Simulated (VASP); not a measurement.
A run of VASP 6.6.1 is set up as follows.

INCAR

```
SYSTEM = Cr
  PREC = Accurate
  ENCUT = 600
  EDIFF = 1E-6
  ISMEAR = 0
  SIGMA = 0.1
  LREAL = .FALSE.
  LASPH = .TRUE.
  NELM = 80
  ALGO = Normal
  ISIF = 3
  LWAVE = .FALSE.
  LCHARG = .FALSE.
  GGA = PE
  IBRION = 2
  NSW = 80
  EDIFFG = -0.01
```

KPOINTS

```
regular mesh
0
G
  20 20 20
  0 0 0
```

The input POSCAR:

```
Cr
1.0
   -1.4331289437      1.4331289437      1.4331289437
    1.4331289437     -1.4331289437      1.4331289437
    1.4331289437      1.4331289437     -1.4331289437
Cr
1
Direct
    0.0000000000      0.0000000000      0.0000000000
```

Potentials or basis: VASP PAW PBE potentials, release 64 (Cr_pv).

Launch:

```bash
$ cat potpaw_PBE.64/Cr_pv/POTCAR > POTCAR
$ mpirun -np 1 vasp_std > vasp.out
```

Estimate the relaxed volume.

11.53 Å³/atom.

Estimate the band gap on the k mesh.

zero (bands 6 and 7 overlap by 3.36 eV).

Estimate the space group after relaxing (to 0.1 Å).

Im-3m (No. 229).

Final structure:
```xyz
1
Lattice="-1.4230 1.4230 1.4230 1.4230 -1.4230 1.4230 1.4230 1.4230 -1.4230" Properties=species:S:1:pos:R:3 pbc="T T T"
Cr    0.0000    0.0000    0.0000
```

Caveat: the run has no spin polarisation. Spin polarisation is off, so any magnetic state and its effect on volume and gap are missing.

Cost: the PBE cell relaxation behind this took 36 s of wall time on one MPI rank of AMD EPYC 9R45 (Zen 5). The host was shared with other jobs.
